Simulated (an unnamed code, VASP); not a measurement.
Two plane-wave programs on SnO2

Contents of INCAR:

```
PREC = Accurate
ENCUT = 520
EDIFF = 1E-6
ISMEAR = 0
SIGMA = 0.05
LREAL = F
LASPH = T
NELM = 80
ALGO = Normal
ISIF = 2
LWAVE = F
LCHARG = T
LELF = T
LVHAR = T
NBANDS = 35
```

File KPOINTS:

```
regular mesh
0
Gamma
  6 6 8
```

Contents of POSCAR:

```
SnO2
1.0
    4.7207174017      0.0000000000      0.0000000000
    0.0000000000      4.7207174017      0.0000000000
    0.0000000000      0.0000000000      3.1887553105
Sn O
2 4
Direct
    0.0000000000      0.0000000000      0.0000000000
    0.5000000000      0.5000000000      0.5000000000
    0.2881919057      0.3240211935      0.0000000000
    0.2118080943      0.8240211935      0.5000000000
    0.7118080943      0.6759788065      0.0000000000
    0.7881919057      0.1759788065      0.5000000000
```

Input for the unnamed code:

```yaml
crystal:
  lattice:
    - [4.7207174017, 0.0, 0.0]
    - [0.0, 4.7207174017, 0.0]
    - [0.0, 0.0, 3.1887553105]
  atoms:
    - { symbol: Sn, position: [0.0, 0.0, 0.0] }
    - { symbol: Sn, position: [0.5, 0.5, 0.5] }
    - { symbol: O, position: [0.2881919057, 0.3240211935, 0.0] }
    - { symbol: O, position: [0.2118080943, 0.8240211935, 0.5] }
    - { symbol: O, position: [0.7118080943, 0.6759788065, 0.0] }
    - { symbol: O, position: [0.7881919057, 0.1759788065, 0.5] }
basis:
  ecutwfc: 520.0
kpoints:
  mp_grid: { grid: [6, 6, 8] }
hamiltonian:
  xc: lda
  pseudopotentials: { kind: paw, paw: { folder: soft_1 } }
scf:
  occupations: { method: gaussian, width: 0.05 }
output:
  forces: true
  stress: true
  eigenvalues: true
```

Change from the starting cell: mode 4 frozen in at -0.120 Å and mode 5 at -0.000 Å (largest displacements).

Alike in both runs: task single point; functional LDA; k mesh 6 × 6 × 8; occupations gaussian, width 0.05 eV; no spin polarisation.

```csv
,VASP,unnamed code
version,VASP 6.6.1,unnamed code
potentials or method,"VASP PAW LDA potentials, release 64 (Sn_d, O), cutoff 520 eV","scalar-relativistic, plane waves, PAW"
valence electrons in the cell,52,52
```

The unnamed code gave:

```
gap on the k mesh at the Fermi level (eV)                     : 1.28
least direct gap on the mesh (eV)                             : 1.28
pressure (GPa)                                                : -0.8
traceless stress, the component that is largest in VASP (GPa) : -0.67
rms of the force components (eV/Å)                            : 0.046
```

Q: What did VASP give for the same quantities?

A: gap on the k mesh at the Fermi level (eV): 1.31; least direct gap on the mesh (eV): 1.31; pressure (GPa): 0.6; traceless stress, the component that is largest in VASP (GPa): -0.83; rms of the force components (eV/Å): 0.038.

LDA's correlation is that of Perdew and Zunger in VASP and of Perdew and Wang (1992) in the unnamed code. Atom by atom the forces differ by 0.014 eV/Å (rms over components).

Run times:

- unnamed code: 12 s of wall time on 2 threads of an Arm Neoverse N1, started by `dft run input.yaml --threads 2 --pin off --max-ram 4096MiB --backend cpu --events-out ev --progress --plain --runs-dir out`.

Each run was timed once on a host shared with other jobs, which can slow it. A run may also have computed things that aren't shown. The unnamed code was a development build. These times show the scale of the cost.
